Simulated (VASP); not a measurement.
Here is a VASP 6.6.1 calculation.

Contents of INCAR:

```
SYSTEM = CdTe
PREC     = Accurate       ! precision mode
ENCUT    = 520            ! plane-wave cutoff, eV
EDIFF    = 1E-6           ! SCF threshold, eV
ISMEAR   = 0              ! smearing method
SIGMA    = 0.05           ! smearing width, eV
LREAL    = .False.        ! projectors in reciprocal space
LASPH    = .True.         ! aspherical terms in the spheres
NELM     = 60             ! most SCF steps
ALGO     = Normal         ! electronic algorithm
ISIF     = 2              ! what is computed and relaxed
LWAVE    = .False.        ! write WAVECAR
LCHARG   = .True.         ! write CHGCAR
GGA      = PE             ! functional
LELF     = .True.         ! ELF
LVHAR    = .True.       
NBANDS   = 16             ! bands
```

KPOINTS

```
Automatic mesh
0
Gamma
  6 6 6
  0 0 0
```

File POSCAR:

```
CdTe
1.0
   -0.0480750000      3.2050000000      3.2050000000
    3.2050000000     -0.0480750000      3.2050000000
    3.1569250000      3.1569250000      0.0000000000
Cd Te
1 1
Direct
    0.0000000000      0.0000000000      0.0000000000
    0.2500000000      0.2500000000      0.2500000000
```

Potentials or basis: VASP PAW PBE potentials, release 64 (Cd, Te).

Run with:

```bash
$ cat potpaw_PBE.64/Cd/POTCAR potpaw_PBE.64/Te/POTCAR > POTCAR
$ mpirun -np 1 vasp_std > vasp.out
```

(1) Predict the band gap on the k mesh.

(2) Predict the pressure.

(3) What does it give for the largest force?

Results:

(1) 0.82 eV, direct.

(2) 4.5 GPa.

(3) 0.239 eV/Å.

Caveat: spin-orbit coupling is left out, which moves the levels of the heavy elements.

Run time: the PBE single point behind this (2 atoms in its input) took 49 s on one MPI rank of Intel Xeon Platinum 8375C (Ice Lake). The host was shared with other jobs.
